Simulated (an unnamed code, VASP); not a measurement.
ZrH: VASP beside the unnamed code

```
Zr H
1.0
     3.24279    0.00000    0.00000
     0.00000    3.24279    0.00000
     0.00000    0.00000    4.94800
Zr H
2 2
Direct
  0.00000 0.50000 0.00000
  0.50000 0.00000 0.50000
  0.00000 0.00000 0.75000
  0.00000 0.00000 0.25000
```

Alike in both runs: task relaxation of cell and atoms; functional PBEsol; k mesh 14 × 14 × 8; occupations gaussian, width 0.1 eV; no spin polarisation.

|  | VASP | unnamed code |
| --- | --- | --- |
| version | VASP 6.6.1 | unnamed code |
| potentials or method | VASP PAW PBE potentials, release 64 (Zr_sv, H), cutoff 600 eV | scalar-relativistic, plane waves, PAW |
| valence electrons in the cell | 26 | 26 |

|  | VASP | unnamed code | unnamed code less VASP |
| --- | --- | --- | --- |
| gap on the k mesh at the Fermi level, each at its own relaxed structure (eV) | none | none | - |
| relaxed volume (Å³/atom) | 12.71 | 12.70 | -0.009 |
| relaxed length of the cell vector where the two differ most (Å) | 4.992 | 4.991 | -0.0012 |

VASP's potentials were made for PBE, not for PBEsol. A gap of «none» marks a metal or a gap that the smearing closes.

How long it took:

- unnamed code: 49 s of wall time on 1 thread of an Arm Neoverse V1, started by `dft run input.yaml --threads 1 --pin off --max-ram 2560MiB --backend cpu --events-out ev --progress --plain --runs-dir out`.

Each time is that of a single run on a shared host, so it is rough. The unnamed code's time covers its whole relaxation, of 5 steps. The unnamed code was a development build. These times show the scale of the cost.
